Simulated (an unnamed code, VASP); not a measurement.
GaP in VASP and in the unnamed code

The input INCAR:

```
PREC = Accurate
ENCUT = 520
EDIFF = 1E-7
ISMEAR = 0
SIGMA = 0.05
LREAL = False
LASPH = True
NELM = 60
ALGO = Normal
ISIF = 2
LWAVE = False
LCHARG = False
GGA = PE
NBANDS = 16
```

Contents of KPOINTS:

```
regular mesh
0
Gamma
  8 8 8
```

The input POSCAR:

```
GaP
1.0
    0.0238459375      2.7252500000      2.7252500000
    2.7252500000      0.0238459375      2.7252500000
    2.7490959375      2.7490959375      0.0000000000
Ga P
1 1
Direct
    0.0000000000      0.0000000000      0.0000000000
    0.7500000000      0.7500000000      0.7500000000
```

Input for the unnamed code:

```yaml
crystal:
  lattice:
    - [0.0238459375, 2.72525, 2.72525]
    - [2.72525, 0.0238459375, 2.72525]
    - [2.7490959375, 2.7490959375, 0.0]
  atoms:
    - { symbol: Ga, position: [0.0, 0.0, 0.0] }
    - { symbol: P, position: [0.75, 0.75, 0.75] }
basis:
  ecutwfc: 420
kpoints:
  mp_grid: { grid: [8, 8, 8] }
hamiltonian:
  xc: pbe
scf:
  occupations: { method: gaussian, width: 0.05 }
output:
  forces: true
  stress: true
  eigenvalues: true
```

Change from the starting cell: strain +0.0175 x Voigt [0, 0, 0, 0, 0, 1], atoms carried along.

Alike in both runs: task single point; functional PBE; k mesh 8 × 8 × 8; occupations gaussian, width 0.05 eV; no spin polarisation.

|  | VASP | unnamed code |
| --- | --- | --- |
| version | VASP 6.6.1 | unnamed code |
| potentials or method | VASP PAW PBE potentials, release 64 (Ga_d, P), cutoff 520 eV | scalar-relativistic, plane waves, PAW |
| valence electrons in the cell | 18 | 18 |

VASP gave:

```
gap on the k mesh at the Fermi level (eV)                     : 1.57
least direct gap on the mesh (eV)                             : 1.79
pressure (GPa)                                                : 2.5
traceless stress, the component that is largest in VASP (GPa) : -1.59
rms of the force components (eV/Å)                            : 0.078
```

Estimate the unnamed code's values.

gap on the k mesh at the Fermi level (eV): 1.57; least direct gap on the mesh (eV): 1.79; pressure (GPa): 2.5; traceless stress, the component that is largest in VASP (GPa): -1.60; rms of the force components (eV/Å): 0.080.

Atom by atom the forces differ by 0.001 eV/Å (rms over components). The functional is the same, so the differences come from potentials, cutoffs and numerics.

Cost of the runs:

- unnamed code: 9.3 s of wall time on 1 thread of an Intel Xeon at 2.5 GHz (Skylake/Cascade Lake), started by `dft run input.yaml --threads 1 --pin off --max-ram 2560MiB --backend cpu --events-out ev --progress --plain --runs-dir out`.

Each run was timed once on a shared host, so it is rough. A run may also have computed things that aren't shown. The unnamed code was a development build. These times show the scale of the cost.
